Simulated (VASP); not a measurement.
Write the native input for VASP 6.6.1 that does the following.

```
Task                   : single point
Functional             : PBE
Potentials or basis    : VASP PAW PBE potentials, release 64 (Ag, S, Tl_d)
Cutoff                 : 500 eV
k mesh                 : 4 × 4 × 4
Occupations            : fermi-dirac, width 0.02 eV
Spin                   : no spin polarisation
Dipole correction      : no
Further INCAR settings : ALGO = Normal; EDIFF = 1e-06; NBANDS = 26; ISYM = 0
```

The structure of TlAgS2 lies in POSCAR:

```
TlAgS2
1.0
    4.1384416178      0.0000000000      0.0000000000
    0.0000000000      4.1384416178      0.0000000000
    0.0000000000      0.0000000000      6.0023381934
Ag S Tl
1 2 1
Direct
    0.0000000000      0.0000000000      0.0000000000
    0.0000000000      0.5000000000      0.2445828520
    0.5000000000      0.0000000000      0.7554171480
    0.5000000000      0.5000000000      0.5000000000
```

One way to write it, as run:

INCAR

```
ALGO     = Normal         # electronic algorithm
EDIFF    = 1E-6           # SCF threshold, eV
ENCUT    = 500            # plane-wave cutoff, eV
GGA      = PE             # functional
GGA_COMPAT= F            
ISIF     = 2              # what is computed and relaxed
ISMEAR   = -1             # smearing method
ISYM     = 0            
LASPH    = T              # aspherical terms in the spheres
LCHARG   = T              # write CHGCAR
LELF     = T              # ELF
LREAL    = F              # projectors in reciprocal space
LVHAR    = T            
LWAVE    = F              # write WAVECAR
NBANDS   = 26             # bands
NELM     = 120            # most SCF steps
PREC     = Accurate       # precision mode
SIGMA    = 0.02           # smearing width, eV
```

KPOINTS

```
k-points
0
Gamma
  4 4 4
```

Potentials or basis: VASP PAW PBE potentials, release 64 (Ag, S, Tl_d).

Run with:

```sh
$ cat potpaw_PBE.64/Ag/POTCAR potpaw_PBE.64/S/POTCAR potpaw_PBE.64/Tl_d/POTCAR > POTCAR
$ mpirun -np 1 vasp_std > vasp.out
```

Results of the run:

- Pressure: 1.6 GPa
- Largest force: 0.159 eV/Å
- Band gap on the k mesh: zero (filled and empty bands touch)

Caveat: the k points lie up to 0.38 Å⁻¹ apart; spin-orbit coupling is left out, which moves the levels of the heavy elements.

Wall time 71 s on 1 thread of Intel Xeon 8481C, on a shared host, peak memory 0.25 GiB.
